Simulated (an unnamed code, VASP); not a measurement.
## Two plane-wave programs on N

File POSCAR:

```
N
1.0
    3.3386815177      0.0000000000      0.0000000000
   -1.6693407588      2.8913830094      0.0000000000
    0.0000000000      0.0000000000      5.6544000000
N
2
Direct
    0.3333333333      0.6666666667      0.2500000000
    0.6666666667      0.3333333333      0.7500000000
```

File INCAR.step1:

```
SYSTEM = N
PREC = Accurate
ENCUT = 520
ISMEAR = 0
SIGMA = 0.05
LREAL = .FALSE.
LASPH = .TRUE.
NELM = 150
ISPIN = 2
MAGMOM = 3.2 3.2
NBANDS = 16
GGA = PE
ALGO = Normal
EDIFF = 1E-4
LWAVE = .TRUE.
LCHARG = .FALSE.
```

The input INCAR.step2:

```
SYSTEM = N
PREC = Accurate
ENCUT = 520
EDIFF = 1E-7
ISMEAR = 0
SIGMA = 0.05
LREAL = .FALSE.
LASPH = .TRUE.
NELM = 150
ALGO = Normal
ISIF = 2
LWAVE = .FALSE.
LCHARG = .FALSE.
ISPIN = 2
MAGMOM = 3.2 3.2
LORBIT = 11
METAGGA = R2SCAN
LMIXTAU = .TRUE.
NBANDS = 16
ISTART = 1
```

The input KPOINTS:

```
regular mesh
0
G
  6 6 4
  0 0 0
```

Input for the unnamed code:

```yaml
crystal:
  lattice:
    - [3.3386815177, 0.0, 0.0]
    - [-1.6693407588, 2.8913830094, 0.0]
    - [0.0, 0.0, 5.6544]
  atoms:
    - { symbol: "N", position: [0.3333333333, 0.6666666667, 0.25], spin: 3.2 }
    - { symbol: "N", position: [0.6666666667, 0.3333333333, 0.75], spin: 3.2 }
basis:
  ecutwfc: 500
kpoints:
  mp_grid: { grid: [6, 6, 4] }
hamiltonian:
  xc: r2scan
scf:
  occupations: { method: gaussian, width: 0.05 }
output:
  forces: true
  stress: true
  eigenvalues: true
  populations: true
magnetization:
  spin_polarized: true
```

Change from the starting cell: strain -0.080 along x and y, -0.040 along z, atoms carried along.

Alike in both runs: task single point; functional r2SCAN; k mesh 6 × 6 × 4; occupations gaussian, width 0.05 eV; collinear spin.

```csv
,VASP,unnamed code
version,VASP 6.6.1,unnamed code
potentials or method,"VASP PAW PBE potentials, release 64 (N)","scalar-relativistic, plane waves, PAW"
plane-wave cutoff (eV),520,500
valence electrons in the cell,10,10
```

The unnamed code gave:

| Property | Result |
| --- | --- |
| gap on the k mesh at the Fermi level (eV) | 3.19 |
| least direct gap on the mesh (eV) | 3.19 |
| pressure (GPa) | 1.2 |
| traceless stress, the component that is largest in VASP (GPa) | -0.21 |
| net moment per atom (μB) | 3.00 |
| size of the moment on the site where the two differ most (μB) | 2.87 |

Question: Which values does VASP return?

Answer: gap on the k mesh at the Fermi level (eV): 3.19; least direct gap on the mesh (eV): 3.19; pressure (GPa): 1.0; traceless stress, the component that is largest in VASP (GPa): -0.21; net moment per atom (μB): 3.00; size of the moment on the site where the two differ most (μB): 2.00.

VASP's potentials were made for PBE, not for r2SCAN. Site moments also hang on the region over which each program counts them. The unnamed code's warnings: stability check not made.

Cost of the runs:

|  | unnamed code | VASP |
| --- | --- | --- |
| wall time | 10 s | not given |
| run on | 1 thread | 1 core |
| processor | Arm Neoverse V1 | Intel Xeon Platinum 8488C (Sapphire Rapids) |
| launch command | `dft run input.yaml --threads 1 --pin off --max-ram 2560MiB --backend cpu --events-out ev --progress --plain --runs-dir out` | `mpirun -np 1 vasp_std > vasp.out` |

Each time is that of a single run on a shared host, so it is rough. A time includes anything else that the run computed. The unnamed code was a development build. These times show the scale of the cost.
